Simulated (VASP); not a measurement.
# ZnSe (I-4m2) in VASP: G0W0 quasiparticle levels with PBE

Aim: the G0W0 quasiparticle levels of ZnSe with PBE.

Program: VASP 6.6.1. These are calculated values, not measurements. Logs are shortened: lines on timing, memory, paths and dates and some standing lists are left out, and cuts for length are marked.

## (1) The cell of the first run

The structure is tetragonal, space group I-4m2 (No. 119). The conventional cell has a = 4.066 Å, b = 4.066 Å, c = 5.565 Å, α = 90.00°, β = 90.00°, γ = 90.00°. Within 3.3 Å of Zn (site symmetry -4m2) lie 4 Se at 2.46 Å. Within 3.3 Å of Se (site symmetry -4m2) lie 4 Zn at 2.46 Å.

## (2) G0W0 quasiparticle levels, PBE

POSCAR reads:

```
ZnSe
1.0
    0.0000000000      2.8749069951      2.7824172340
    2.8749069951      0.0000000000      2.7824172340
    2.8749069951      2.8749069951      0.0000000000
Zn Se
1 1
Direct
    0.0000000000      0.0000000000      0.0000000000
    0.2500000000      0.2500000000      0.2500000000
```

INCAR.step1 reads:

```
SYSTEM = ZnSe
ALGO     = Normal         ! electronic algorithm
EDIFF    = 1E-8           ! SCF threshold, eV
ENCUT    = 500            ! plane-wave cutoff, eV
GGA      = PE             ! functional
ISMEAR   = 0              ! smearing method
LASPH    = .True.         ! aspherical terms in the spheres
LCHARG   = .False.        ! write CHGCAR
LREAL    = .False.        ! projectors in reciprocal space
LWAVE    = .True.         ! write WAVECAR
NELM     = 100            ! most SCF steps
PREC     = Accurate       ! precision mode
SIGMA    = 0.01           ! smearing width, eV
```

INCAR.step2 reads:

```
SYSTEM = ZnSe
ALGO     = Exact          ! electronic algorithm
EDIFF    = 1E-8           ! SCF threshold, eV
ENCUT    = 500            ! plane-wave cutoff, eV
GGA      = PE             ! functional
ISMEAR   = 0              ! smearing method
ISTART   = 1            
LASPH    = .True.         ! aspherical terms in the spheres
LCHARG   = .False.        ! write CHGCAR
LOPTICS  = .True.         ! frequency-dependent dielectric function
LREAL    = .False.        ! projectors in reciprocal space
LWAVE    = .True.         ! write WAVECAR
NBANDS   = 200            ! bands
NELM     = 1              ! most SCF steps
PREC     = Accurate       ! precision mode
SIGMA    = 0.01           ! smearing width, eV
```

INCAR.step3 reads:

```
SYSTEM = ZnSe
ALGO     = EVGW0          ! electronic algorithm
EDIFF    = 1E-8           ! SCF threshold, eV
ENCUT    = 500            ! plane-wave cutoff, eV
ENCUTGW  = 150.0          ! cutoff of the response function
GGA      = PE             ! functional
ISMEAR   = 0              ! smearing method
ISTART   = 1            
LASPH    = .True.         ! aspherical terms in the spheres
LCHARG   = .False.        ! write CHGCAR
LREAL    = .False.        ! projectors in reciprocal space
LWAVE    = .False.        ! write WAVECAR
NBANDS   = 200            ! bands
NBANDSGW = 17           
NELMGW   = 1            
NOMEGA   = 96             ! frequency points
OMEGAMAX = 30           
PREC     = Accurate       ! precision mode
PRECFOCK = Fast         
SIGMA    = 0.01           ! smearing width, eV
```

KPOINTS reads:

```
k-points
0
Gamma
  4 4 4
  0 0 0
```

Potentials or basis: VASP PAW PBE potentials, release 64 (Zn_GW, Se_GW).

Started as:

```console
cat potpaw_PBE.64/Zn_GW/POTCAR potpaw_PBE.64/Se_GW/POTCAR > POTCAR
cp INCAR.step1 INCAR
mpirun -np 1 vasp_std > vasp.out
cp INCAR.step2 INCAR
mpirun -np 1 vasp_std > vasp.out
cp INCAR.step3 INCAR
mpirun -np 1 vasp_std > vasp.out
```

OUTCAR:

```text
SYSTEM = ZnSe
   EDIFF = 1E-8
   ENCUT = 500
   ENCUTGW = 150.0
   GGA = PE
   ISMEAR = 0
   ISTART = 1
   LASPH = .True.
   LREAL = .False.
   NELMGW = 1
   PREC = Accurate
   PRECFOCK = Fast

 ion  position               nearest neighbor table
   1  0.000  0.000  0.000-   2 2.46   2 2.46   2 2.46   2 2.46
   2  0.250  0.250  0.250-   1 2.46   1 2.46   1 2.46   1 2.46

  LATTYP: Found a body centered tetragonal cell.
 ALAT       =     4.0657324630
 C/A-ratio  =     1.3687163429

  Lattice vectors:

 A1 = (   0.0000000000,  -2.8749069951,  -2.7824172340)
 A2 = (   0.0000000000,   2.8749069951,  -2.7824172340)
 A3 = (   2.8749069951,   0.0000000000,   2.7824172340)

Analysis of symmetry for initial positions (statically):
=====================================================================
 Subroutine PRICEL returns:
 Original cell was already a primitive cell.

 Routine SETGRP: Setting up the symmetry group for a
 body centered tetragonal supercell.

 Subroutine GETGRP returns: Found  8 space group operations
 (whereof  8 operations were pure point group operations)
 out of a pool of 16 trial point group operations.

The static configuration has the point symmetry D_2d.

Analysis of symmetry for dynamics (positions and initial velocities):
=====================================================================
 Subroutine PRICEL returns:
 Original cell was already a primitive cell.

 Routine SETGRP: Setting up the symmetry group for a
 body centered tetragonal supercell.

 Subroutine GETGRP returns: Found  8 space group operations
 (whereof  8 operations were pure point group operations)
 out of a pool of 16 trial point group operations.

The dynamic configuration has the point symmetry D_2d.

 Subroutine INISYM returns: Found  8 space group operations
 (whereof  8 operations are pure point group operations),
 and found     1 'primitive' translations

----------------------------------------------------------------------------------------

                                     Primitive cell

  volume of cell :      45.9939

  direct lattice vectors                    reciprocal lattice vectors
     0.000000000  2.874906995  2.782417234    -0.173918670  0.173918670  0.179699865
     2.874906995  0.000000000  2.782417234     0.173918670 -0.173918670  0.179699865
     2.874906995  2.874906995  0.000000000     0.173918670  0.173918670 -0.179699865

  length of vectors
     4.000866893  4.000866893  4.065732463     0.304610323  0.304610323  0.304610323

  position of ions in fractional coordinates (direct lattice)
     0.000000000  0.000000000  0.000000000
     0.250000000  0.250000000  0.250000000

  ion indices of the primitive-cell ions
   primitive index   ion index
                 1           1
                 2           2

----------------------------------------------------------------------------------------

 KPOINTS: k-points

Automatic generation of k-mesh.
 Grid dimensions read from file:
 generate k-points for:    4    4    4

 Generating k-lattice:

  Cartesian coordinates                     Fractional coordinates (reciprocal lattice)
    -0.043479667  0.043479667  0.044924966     0.250000000  0.000000000  0.000000000
     0.043479667 -0.043479667  0.044924966     0.000000000  0.250000000  0.000000000
     0.043479667  0.043479667 -0.044924966     0.000000000  0.000000000  0.250000000

  Length of vectors
     0.076152581  0.076152581  0.076152581

  Shift w.r.t. Gamma in fractional coordinates (k-lattice)
     0.000000000  0.000000000  0.000000000

 Subroutine IBZKPT returns following result:
 ===========================================

 Found     13 irreducible k-points:

 Following reciprocal coordinates:
            Coordinates               Weight
  0.000000  0.000000  0.000000      1.000000
  0.250000  0.000000  0.000000      8.000000
  0.500000  0.000000  0.000000      4.000000
  0.250000  0.250000  0.000000      2.000000
  0.500000  0.250000  0.000000      8.000000
 -0.250000  0.250000  0.000000      4.000000
  0.500000  0.500000  0.000000      1.000000
  0.250000  0.000000  0.250000      4.000000
  0.500000  0.000000  0.250000     16.000000
 -0.250000  0.000000  0.250000      8.000000
 -0.250000  0.500000  0.250000      4.000000
  0.500000  0.000000  0.500000      2.000000
 -0.250000  0.250000  0.500000      2.000000
   k-points           NKPTS =     13   k-points in BZ     NKDIM =     64   number of bands    NBANDS=    200
   number of dos      NEDOS =    301   number of ions     NIONS =      2
   total plane-waves  NPLWV =  27000
   dimension x,y,z NGX =    30 NGY =   30 NGZ =   30
   dimension x,y,z NGXF=    60 NGYF=   60 NGZF=   60
   ions per type =               1   1
   NGX,Y,Z   is equivalent  to a cutoff of  12.47, 12.47, 12.27 a.u.
   NGXF,Y,Z  is equivalent  to a cutoff of  24.93, 24.93, 24.53 a.u.
 SYSTEM =  ZnSe
   PREC   = accura    normal or accurate (medium, high low for compatibility)
   ISTART =      1    job   : 0-new  1-cont  2-samecut
   ICHARG =      0    charge: 1-file 2-atom 10-const
   ISPIN  =      1    spin polarized calculation?
   LNONCOLLINEAR =      F non collinear calculations
   LSORBIT =      F    spin-orbit coupling
   LASPH  =      T    aspherical Exc in radial PAW
   ENCUT  =  500.0 eV  36.75 Ry    6.06 a.u.   7.29  7.29  7.41*2*pi/ulx,y,z
   NELM   =     60;   NELMIN=  2; NELMDL=  0     # of ELM steps
   EDIFF  = 0.1E-07   stopping-criterion for ELM
   LREAL  =      F    real-space projection
   EDIFFG = 0.1E-06   stopping-criterion for IOM
   NSW    =      0    number of steps for IOM
   IBRION =     -1    ionic relax: 0-MD 1-quasi-New 2-CG
   NFREE  =      0    steps in history (QN), initial steepest desc. (CG)
   ISIF   =      0    stress and relaxation
   ISYM   =      3    0-nonsym 1-usesym 2-fastsym
   POTIM  = 0.5000    time-step for ionic-motion
   TEBEG  =    0.0;   TEEND  =   0.0 temperature during run
   PSTRESS=    0.0 pullay stress
   NELECT =      18.0000    total number of electrons
   NUPDOWN=      -1.0000    fix difference up-down
   EMIN   =  10.00;   EMAX   =-10.00  energy-range for DOS
   EFERMI =   0.00;   METHOD = LEGACY
   ISMEAR =     0;   SIGMA  =   0.01  broadening in eV -4-tet -1-fermi 0-gaus
   EFERMI_NEDOS =   21; number of points for ismear=-14 and -15
   IALGO  =     38    algorithm
   IMIX   =      4    mixing-type and parameters
     AMIX     =   0.40;   BMIX     =  1.00
     AMIX_MAG =   1.60;   BMIX_MAG =  1.00
  volume/ion in A,a.u.               =      23.00       155.19
  Fermi-wavevector in a.u.,A,eV,Ry     =   1.197473  2.262896 19.509958  1.433941
  Thomas-Fermi vector in A             =   2.333387
   LORBIT       =      0    0 simple, 1 ext, 2 COOP (PROOUT), +10 PAW based schemes
   GGA     = PE    functional components
   LHFCALC =     T    Hartree Fock is set to
   PRECFOCK=fast      Normal, Fast or Accurate (Low or Medium for compatibility)
   ENCUT4O =  -1.0   cutoff for four orbital integrals eV
   NKREDX  =     1    reduce k-point grid by
   NKREDY  =     1    reduce k-point grid by
   NKREDZ  =     1    reduce k-point grid by
   AEXX    =    1.0000 exact exchange contribution
   HFSCREEN=    0.0000 screening length (either q_TF or 0.3 A-1)
   HFSCREENC=   0.0000 screening length for correlation (either q_TF or 0.3 A-1)
   ENCUTFOCK=  -1.0 apply spherical cutoff to Coloumb kernel
   IVDW    =     0    specifies the selected vdW correction
   LEPSILON=     F    determine dielectric tensor
   LRPA    =     F    only Hartree local field effects (RPA)
   LRPAFORCE           =     F    calculate RPA forces
   ENCUTGW             = 150.0    cutoff for response function in eV
   ENCUTGWSOFT         = 120.0    soft cutoff for Coulomb kernel in GW response function in eV
   ENCUTLF             =  -1.0    cutoff for local field effects
   NELMGW              =     1    number of iterations in solving QP/BSE equation
   NELMHF              =     1    number of iterations in the inner HF iteration
   NKREDLFX            =     1    NKREDLFY  =   1   NKREDLFZ  =   1
 non-spin polarized calculation
 Gauss-broadening in eV      SIGMA  =   0.01
  energy-cutoff  :      500.00
  volume of cell :       45.99
 maximum number of plane-waves:      1187
 NGX is ok and might be reduce to    30
   NGX = 15   NGY = 15   NGZ = 15
 maximum number of plane-waves:       200
 NGX is ok and might be reduce to    18

 QP shifts <psi_nk| G(iteration)W_0 |psi_nk>: iteration 1
 for sc-GW calculations column KS-energies equals QP-energies in previous step
 and V_xc(KS)=  KS-energies - (<T + V_ion + V_H > + <T+V_H+V_ion>^1  + <V_x>^1)

 k-point   1 :       0.0000    0.0000    0.0000
  band No.  KS-energies  QP-energies   sigma(KS)   V_xc(KS)     V^pw_x(r,r')   Z            occupation Imag(sigma)

      1     -10.6102     -11.1579     -13.1561     -12.3098     -19.8256       0.6472       2.0000       1.1125
      2      -3.9640      -5.5579     -22.0843     -19.6914     -30.8716       0.6661       2.0000       0.2195
      3      -3.9640      -5.5579     -22.0843     -19.6914     -30.8716       0.6661       2.0000       0.2195
      4      -3.9499      -5.5431     -22.1115     -19.7198     -30.9210       0.6661       2.0000       0.2218
      5      -3.6055      -5.2761     -22.9741     -20.4826     -32.0394       0.6705       2.0000       0.1982
      6      -3.6007      -5.2812     -23.0088     -20.5101     -32.0780       0.6726       2.0000       0.1981
[... 9 lines left out ...]
     16      14.2462      14.4051     -10.0096     -10.2215      -4.8833       0.7502       0.0000      -0.3160
     17      15.3386      15.1862      -7.7409      -7.5397      -2.2664       0.7579       0.0000      -0.5096

 k-point   2 :       0.2500    0.0000    0.0000
  band No.  KS-energies  QP-energies   sigma(KS)   V_xc(KS)     V^pw_x(r,r')   Z            occupation Imag(sigma)

      1     -10.2540     -10.8093     -13.3991     -12.5535     -19.9423       0.6568       2.0000       1.0806
      2      -3.9168      -5.5162     -22.1772     -19.7794     -30.9894       0.6670       2.0000       0.2187
      3      -3.9080      -5.4978     -22.0143     -19.6334     -30.7541       0.6677       2.0000       0.2215
      4      -3.8911      -5.4638     -21.7109     -19.3595     -30.3078       0.6688       2.0000       0.2251
      5      -3.6026      -5.2779     -22.9870     -20.4936     -32.0588       0.6719       2.0000       0.1991
      6      -3.6026      -5.2779     -22.9870     -20.4936     -32.0588       0.6719       2.0000       0.1991
[... 9 lines left out ...]
     16      13.3882      13.3175      -7.9994      -7.9058      -2.7869       0.7551       0.0000      -0.3232
     17      16.4675      16.5187      -8.6491      -8.7171      -2.7792       0.7537       0.0000      -0.5818

 k-point   3 :       0.5000    0.0000    0.0000
  band No.  KS-energies  QP-energies   sigma(KS)   V_xc(KS)     V^pw_x(r,r')   Z            occupation Imag(sigma)
[... 190 lines left out ...]
      1      -9.5877     -10.1409     -13.9533     -13.1383     -20.3214       0.6788       2.0000       1.0096
      2      -3.9196      -5.4369     -20.6598     -18.4026     -28.7645       0.6722       2.0000       0.2331
      3      -3.7261      -5.3570     -22.6940     -20.2611     -31.6899       0.6703       2.0000       0.2159
      4      -3.7000      -5.3390     -22.7815     -20.3357     -31.8013       0.6701       2.0000       0.2140
      5      -3.5587      -5.2444     -23.0981     -20.5991     -32.2046       0.6745       2.0000       0.1981
      6      -3.4394      -5.0682     -22.6364     -20.2135     -31.5476       0.6723       2.0000       0.2129
[... 9 lines left out ...]
     16      16.7960      16.8852     -10.0124     -10.1305      -4.3598       0.7555       0.0000      -0.5561
     17      17.1582      17.3058     -10.3826     -10.5777      -4.6157       0.7565       0.0000      -0.5978

 k-point  13 :      -0.2500    0.2500    0.5000
  band No.  KS-energies  QP-energies   sigma(KS)   V_xc(KS)     V^pw_x(r,r')   Z            occupation Imag(sigma)

      1      -9.5812     -10.1292     -13.9707     -13.1560     -20.3447       0.6726       2.0000       0.9979
      2      -3.8516      -5.4434     -21.9126     -19.5403     -30.5734       0.6710       2.0000       0.2206
      3      -3.7467      -5.3890     -22.7272     -20.2747     -31.7591       0.6697       2.0000       0.2136
      4      -3.6310      -5.2941     -22.9505     -20.4704     -32.0504       0.6706       2.0000       0.2067
      5      -3.6238      -5.2724     -22.6799     -20.2192     -31.6105       0.6700       2.0000       0.2026
      6      -3.3173      -4.9599     -23.0080     -20.5738     -32.0071       0.6748       2.0000       0.2107
[... 9 lines left out ...]
     16      16.4550      16.4417      -9.1309      -9.1134      -3.4284       0.7540       0.0000      -0.5889
     17      16.7397      16.9998      -9.8547     -10.2018      -3.9346       0.7492       0.0000      -0.5768
```

Wall time 18 min (1 thread of Intel Xeon 8259CL, shared host); peak memory 0.56 GiB.

What came out:

* Quasiparticle gap: 2.27 eV
* Least direct quasiparticle gap: 2.27 eV
* Band gap of the starting levels on the mesh: 1.14 eV
* Least direct gap of the starting levels on the mesh: 1.14 eV

Caveat: the k points lie up to 0.48 Å⁻¹ apart; bands, screening cutoff and mesh are small and nothing is extrapolated, so the quasiparticle values aren't converged.
